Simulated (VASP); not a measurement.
# BiO5 (P-62m) in VASP: single point with PBE

Aim: the single point of BiO5 with PBE.

Everything below comes from runs of VASP 6.6.1. Logs are shortened: lines on timing, memory, paths and dates and some standing lists are left out, and cuts for length are marked.

### Step 1. The cell of the first run

Symmetry: P-62m, No. 189, hexagonal system. The conventional cell has a = 4.266 Å, b = 4.266 Å, c = 4.580 Å, α = 90.00°, β = 90.00°, γ = 120.00°. Within 3.3 Å of Bi (site symmetry -62m) lie 12 O at 2.46 to 2.69 Å. Within 3.2 Å of O (site symmetry m2m) lie 10 O at 2.45 to 2.70 Å and 2 Bi at 2.69 Å. Within 3.3 Å of O (site symmetry -6) lie 3 Bi at 2.46 Å and 9 O at 2.46 to 2.70 Å.

The cell was generated, and may not be a known phase.

### Step 2. Single point, PBE

Input file INCAR:

```
PREC = Accurate ; ENCUT = 600
EDIFF = 1E-6 ; ISMEAR = 0
SIGMA = 0.1 ; LREAL = False
LASPH = True ; NELM = 120
ALGO = Normal ; ISIF = 2
LWAVE = False ; LCHARG = True
GGA = PE ; LELF = True
LVHAR = True ; NBANDS = 32
GGA_COMPAT = False
```

Input file KPOINTS:

```
Automatic mesh
0
Gamma
  6 6 4
```

Input file POSCAR:

```
BiO5
1.0
    4.2660198100      0.0000000000      0.0000000000
   -2.1330099000      3.6944815300      0.0000000000
    0.0000000000      0.0000000000      4.5795348200
Bi O
1 5
Direct
    0.0000000000      0.0000000000      0.5000000000
    0.0000000000      0.3317663100      0.0000000000
    0.6682336900      0.6682336900      0.0000000000
    0.3317663100      0.0000000000      0.0000000000
    0.6666666700      0.3333333300      0.5000000000
    0.3333333300      0.6666666700      0.5000000000
```

Potentials or basis: VASP PAW PBE potentials, release 64 (Bi_d, O).

On the command line:

```console
cat potpaw_PBE.64/Bi_d/POTCAR potpaw_PBE.64/O/POTCAR > POTCAR
mpirun -np 1 vasp_std > vasp.out
```

OUTCAR:

```text
PREC = Accurate
   ENCUT = 600
   EDIFF = 1E-6
   ISMEAR = 0
   LREAL = False
   LASPH = True
   NELM = 120
   ISIF = 2
   GGA = PE

 ion  position               nearest neighbor table
   1  0.000  0.000  0.500-   5 2.46   6 2.46   6 2.46   5 2.46   5 2.46   6 2.46   2 2.69   2 2.69
                             4 2.69   4 2.69   3 2.69   3 2.69
   2  0.000  0.332  0.000-   1 2.69   1 2.69
   3  0.668  0.668  0.000-   1 2.69   1 2.69
   4  0.332  0.000  0.000-   1 2.69   1 2.69
   5  0.667  0.333  0.500-   1 2.46   1 2.46   1 2.46
   6  0.333  0.667  0.500-   1 2.46   1 2.46   1 2.46

  LATTYP: Found a hexagonal cell.
 ALAT       =     4.2660198100
 C/A-ratio  =     1.0734912223

  Lattice vectors:

 A1 = (   4.2660198100,   0.0000000000,   0.0000000000)
 A2 = (  -2.1330099000,   3.6944815300,   0.0000000000)
 A3 = (   0.0000000000,   0.0000000000,   4.5795348200)

Analysis of symmetry for initial positions (statically):
=====================================================================
 Subroutine PRICEL returns:
 Original cell was already a primitive cell.

 Routine SETGRP: Setting up the symmetry group for a
 hexagonal supercell.

 Subroutine GETGRP returns: Found 12 space group operations
 (whereof 12 operations were pure point group operations)
 out of a pool of 24 trial point group operations.

The static configuration has the point symmetry D_3h.

Analysis of symmetry for dynamics (positions and initial velocities):
=====================================================================
 Subroutine PRICEL returns:
 Original cell was already a primitive cell.

 Routine SETGRP: Setting up the symmetry group for a
 hexagonal supercell.

 Subroutine GETGRP returns: Found 12 space group operations
 (whereof 12 operations were pure point group operations)
 out of a pool of 24 trial point group operations.

The dynamic configuration has the point symmetry D_3h.

 Subroutine INISYM returns: Found 12 space group operations
 (whereof 12 operations are pure point group operations),
 and found     1 'primitive' translations

----------------------------------------------------------------------------------------

                                     Primitive cell

  volume of cell :      72.1768

  direct lattice vectors                    reciprocal lattice vectors
     4.266019810  0.000000000  0.000000000     0.234410538  0.135336987  0.000000000
    -2.133009900  3.694481530  0.000000000     0.000000000  0.270673975  0.000000000
     0.000000000  0.000000000  4.579534820     0.000000000  0.000000000  0.218362790

  length of vectors
     4.266019810  4.266019809  4.579534820     0.270673975  0.270673975  0.218362790

  position of ions in fractional coordinates (direct lattice)
     0.000000000  0.000000000  0.500000000
     0.000000000  0.331766310  0.000000000
     0.668233690  0.668233690  0.000000000
     0.331766310  0.000000000  0.000000000
     0.666666670  0.333333330  0.500000000
     0.333333330  0.666666670  0.500000000

  ion indices of the primitive-cell ions
   primitive index   ion index
                 1           1
                 2           2
                 3           3
                 4           4
                 5           5
                 6           6

----------------------------------------------------------------------------------------

 KPOINTS: Automatic mesh

Automatic generation of k-mesh.
 Grid dimensions read from file:
 generate k-points for:    6    6    4

 Generating k-lattice:

  Cartesian coordinates                     Fractional coordinates (reciprocal lattice)
     0.039068423  0.022556165  0.000000000     0.166666667  0.000000000  0.000000000
     0.000000000  0.045112329  0.000000000     0.000000000  0.166666667  0.000000000
     0.000000000  0.000000000  0.054590697     0.000000000  0.000000000  0.250000000

  Length of vectors
     0.045112329  0.045112329  0.054590697

  Shift w.r.t. Gamma in fractional coordinates (k-lattice)
     0.000000000  0.000000000  0.000000000

 Subroutine IBZKPT returns following result:
 ===========================================

 Found     21 irreducible k-points:

 Following reciprocal coordinates:
            Coordinates               Weight
  0.000000  0.000000  0.000000      1.000000
  0.166667  0.000000  0.000000      6.000000
  0.333333  0.000000  0.000000      6.000000
  0.500000  0.000000  0.000000      3.000000
  0.166667  0.166667  0.000000      6.000000
  0.333333  0.166667  0.000000     12.000000
[... 13 lines left out ...]
  0.333333  0.166667  0.500000     12.000000
  0.333333  0.333333  0.500000      2.000000
   k-points           NKPTS =     21   k-points in BZ     NKDIM =     21   number of bands    NBANDS=     32
   number of dos      NEDOS =    301   number of ions     NIONS =      6
   total plane-waves  NPLWV =  51840
   dimension x,y,z NGX =    36 NGY =   36 NGZ =   40
   dimension x,y,z NGXF=    72 NGYF=   72 NGZF=   80
   ions per type =               1   5
   NGX,Y,Z   is equivalent  to a cutoff of  14.03, 14.03, 14.52 a.u.
   NGXF,Y,Z  is equivalent  to a cutoff of  28.06, 28.06, 29.04 a.u.
 SYSTEM =  unknown system
   PREC   = accura    normal or accurate (medium, high low for compatibility)
   ISTART =      0    job   : 0-new  1-cont  2-samecut
   ICHARG =      2    charge: 1-file 2-atom 10-const
   ISPIN  =      1    spin polarized calculation?
   LNONCOLLINEAR =      F non collinear calculations
   LSORBIT =      F    spin-orbit coupling
   LASPH  =      T    aspherical Exc in radial PAW
   ENCUT  =  600.0 eV  44.10 Ry    6.64 a.u.   8.52  8.52  9.15*2*pi/ulx,y,z
   NELM   =    120;   NELMIN=  2; NELMDL= -5     # of ELM steps
   EDIFF  = 0.1E-05   stopping-criterion for ELM
   LREAL  =      F    real-space projection
   EDIFFG = 0.1E-04   stopping-criterion for IOM
   NSW    =      0    number of steps for IOM
   IBRION =     -1    ionic relax: 0-MD 1-quasi-New 2-CG
   NFREE  =      0    steps in history (QN), initial steepest desc. (CG)
   ISIF   =      2    stress and relaxation
   ISYM   =      2    0-nonsym 1-usesym 2-fastsym
   POTIM  = 0.5000    time-step for ionic-motion
   TEBEG  =    0.0;   TEEND  =   0.0 temperature during run
   PSTRESS=    0.0 pullay stress
   NELECT =      45.0000    total number of electrons
   NUPDOWN=      -1.0000    fix difference up-down
   EMIN   =  10.00;   EMAX   =-10.00  energy-range for DOS
   EFERMI =   0.00;   METHOD = LEGACY
   ISMEAR =     0;   SIGMA  =   0.10  broadening in eV -4-tet -1-fermi 0-gaus
   EFERMI_NEDOS =   21; number of points for ismear=-14 and -15
   IALGO  =     38    algorithm
   IMIX   =      4    mixing-type and parameters
     AMIX     =   0.40;   BMIX     =  1.00
     AMIX_MAG =   1.60;   BMIX_MAG =  1.00
  volume/ion in A,a.u.               =      12.03        81.18
  Fermi-wavevector in a.u.,A,eV,Ry     =   1.398556  2.642887 26.612424  1.955958
  Thomas-Fermi vector in A             =   2.521702
   LORBIT       =      0    0 simple, 1 ext, 2 COOP (PROOUT), +10 PAW based schemes
   GGA     = PE    functional components
   LHFCALC =     F    Hartree Fock is set to
   AEXX    =    0.0000 exact exchange contribution
   IVDW    =     0    specifies the selected vdW correction
   LEPSILON=     F    determine dielectric tensor
   LRPA    =     F    only Hartree local field effects (RPA)
 non-spin polarized calculation
 Gauss-broadening in eV      SIGMA  =   0.10
  energy-cutoff  :      600.00
  volume of cell :       72.18
 maximum number of plane-waves:      2431
 NGX is ok and might be reduce to    36

 number of electron      45.0000000 magnetization

 Free energy of the ion-electron system (eV)
  ---------------------------------------------------
  ext. energy  EPLUGINS =         0.00000000
  ---------------------------------------------------
  free energy    TOTEN  =       -22.09748788 eV

  energy without entropy =      -22.02234233  energy(sigma->0) =      -22.05991510

 E-fermi :   2.9394     XC(G=0): -11.0029

 val. band max:        2.9390384627   @ k =   0.1667   0.1667   0.5000
 cond. band min:       2.9399353407   @ k =   0.3333   0.3333   0.5000
 fundamental gap:      0.0008968781
 Fermi energy:         2.9394265548

 k-point     1 :       0.0000    0.0000    0.0000
  band No.  band energies     occupation
      1     -19.0988      2.00000
      2     -18.9666      2.00000
      3     -18.9666      2.00000
      4     -18.9314      2.00000
      5     -18.9314      2.00000
      6     -15.4796      2.00000
[... 24 lines left out ...]
     31      17.0554      0.00000
     32      17.0554      0.00000

 k-point     2 :       0.1667    0.0000    0.0000
  band No.  band energies     occupation
      1     -19.0829      2.00000
      2     -18.9687      2.00000
      3     -18.9670      2.00000
      4     -18.9469      2.00000
      5     -18.9238      2.00000
      6     -15.3124      2.00000
[... 24 lines left out ...]
     31      17.0971      0.00000
     32      17.3058      0.00000

 k-point     3 :       0.3333    0.0000    0.0000
  band No.  band energies     occupation
      1     -19.0569      2.00000
      2     -18.9730      2.00000
      3     -18.9730      2.00000
      4     -18.9679      2.00000
      5     -18.9085      2.00000
      6     -14.8358      2.00000
[... 24 lines left out ...]
     31      17.8649      0.00000
     32      18.0878      0.00000

 k-point     4 :       0.5000    0.0000    0.0000
  band No.  band energies     occupation
      1     -19.0508      2.00000
      2     -18.9798      2.00000
      3     -18.9751      2.00000
      4     -18.9683      2.00000
      5     -18.9008      2.00000
      6     -14.2696      2.00000
[... 549 lines left out ...]
     31      17.3674      0.00000
     32      18.6806      0.00000

 k-point    20 :       0.3333    0.1667    0.5000
  band No.  band energies     occupation
      1     -19.0184      2.00000
      2     -18.9902      2.00000
      3     -18.9828      2.00000
      4     -18.9697      2.00000
      5     -18.9155      2.00000
      6     -13.8514      2.00000
[... 24 lines left out ...]
     31      17.1213      0.00000
     32      18.0890      0.00000

 k-point    21 :       0.3333    0.3333    0.5000
  band No.  band energies     occupation
      1     -18.9999      2.00000
      2     -18.9875      2.00000
      3     -18.9875      2.00000
      4     -18.9510      2.00000
      5     -18.9510      2.00000
      6     -13.5231      2.00000
[... 24 lines left out ...]
     31      17.0107      0.00000
     32      18.5798      0.00000

------------------------ aborting loop because EDIFF is reached ----------------------------------------

  FORCE on cell =-STRESS in cart. coord.  units (eV):
  Direction    XX          YY          ZZ          XY          YZ          ZX
  --------------------------------------------------------------------------------------
  -------------------------------------------------------------------------------------
  Total       -6.3961084     -6.3961084     -3.9791162     -0.0000000      0.0000000      0.0000000
  in kB     -141.9804889   -141.9804890    -88.3282185     -0.0000002      0.0000000      0.0000000
  external PRESSURE =    -124.0963988 kB  Pullay stress =       0.0000000 kB

 VOLUME and BASIS-vectors are now :
 -----------------------------------------------------------------------------
  energy-cutoff  :      600.00
  volume of cell :       72.18
      direct lattice vectors                 reciprocal lattice vectors
     4.266019810  0.000000000  0.000000000     0.234410538  0.135336987  0.000000000
    -2.133009900  3.694481530  0.000000000     0.000000000  0.270673975  0.000000000
     0.000000000  0.000000000  4.579534820     0.000000000  0.000000000  0.218362790

 POSITION                                       TOTAL-FORCE (eV/Angst)
 -----------------------------------------------------------------------------------
      0.00000      0.00000      2.28977        -0.000000      0.000000      0.000000
     -0.70766      1.22570      0.00000         0.233642     -0.404681      0.000000
      1.42535      2.46878      0.00000         0.233642      0.404681     -0.000000
      1.41532      0.00000      0.00000        -0.467285      0.000000      0.000000
      2.13301      1.23149      2.28977        -0.000000      0.000000      0.000000
     -0.00000      2.46299      2.28977        -0.000000      0.000000      0.000000
 -----------------------------------------------------------------------------------
    total drift:                                0.000000      0.000000      0.000000

  FREE ENERGIE OF THE ION-ELECTRON SYSTEM (eV)
  ---------------------------------------------------
  free  energy   TOTEN  =       -22.0974878817 eV

  energy  without entropy=      -22.0223423256  energy(sigma->0) =      -22.05991510
```

Wall time 58 s (1 thread of Intel Xeon 8481C, shared host); peak memory 0.23 GiB.

What came out:

- Free energy: -22.0975 eV
- Pressure: -12.4 GPa
- Largest force: 0.467 eV/Å
- Band gap on the k mesh: zero (an odd number of electrons rules out a gap without spin polarisation)

Forces in eV/Å, atoms in the order of the input:
```
Bi   0.000  0.000  0.000
O    0.234 -0.405  0.000
O    0.234  0.405  0.000
O   -0.467  0.000  0.000
O    0.000  0.000  0.000
O    0.000  0.000  0.000
```

Caveat: the stress differs along the axes, from -14 to -9 GPa; spin-orbit coupling is left out, which moves the levels of the heavy elements; an odd number of electrons without spin polarisation forces a metal; a magnetic or distorted state may lie lower.
